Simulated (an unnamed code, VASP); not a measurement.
**HfAlO in VASP and in the unnamed code**

```xyz
6
Lattice="3.8783 0.0000 0.0000 0.0000 3.8783 0.0000 0.0000 0.0000 6.8258" Properties=species:S:1:pos:R:3 pbc="T T T"
Hf    1.9391    0.0000    4.5596
Hf    0.0000    1.9391    2.2662
Al    0.0000    0.0000    0.0000
Al    1.9391    1.9391    0.0000
O     1.9391    0.0000    1.3003
O     0.0000    1.9391    5.5255
```

Change from the starting cell: species swapped into the BaMnGe type (P4/nmm, No. 129).

Alike in both runs: task relaxation of cell and atoms; functional PBE; k mesh 4 × 4 × 4; occupations gaussian, width 0.1 eV; no spin polarisation.

```csv
,VASP,unnamed code
version,VASP 6.6.1,unnamed code
potentials or method,"VASP PAW PBE potentials, release 64 (Hf_pv, Al, O), cutoff 600 eV","scalar-relativistic, plane waves, PAW"
valence electrons in the cell,38,70
```

```csv
,VASP,unnamed code,unnamed code less VASP
"gap on the k mesh at the Fermi level, each at its own relaxed structure (eV)",none,none,-
relaxed volume (Å³/atom),14.18,14.28,+0.100
relaxed length of the cell vector where the two differ most in proportion (Å),7.629,7.648,+0.0194
```

A gap of «none» marks a metal or a gap that the smearing closes. VASP's potentials hold 38 valence electrons a cell and the unnamed code's 70, so a difference there can come from the potentials and not from the codes.

The k mesh is coarse, so the values compare programs but aren't converged. Neither program's run includes spin-orbit coupling. Noted on VASP's run: the volume moved by over 15 %.

Cost of the runs:

- unnamed code: 84 s of wall time on 1 thread of an Arm Neoverse V2, started by `dft run input.yaml --threads 1 --pin off --max-ram 2048MiB --backend cpu --events-out ev --progress --plain --runs-dir out`.

Each run was timed once on a shared host, so it is rough. The unnamed code's time covers its whole relaxation, of 17 steps. The unnamed code was a development build.
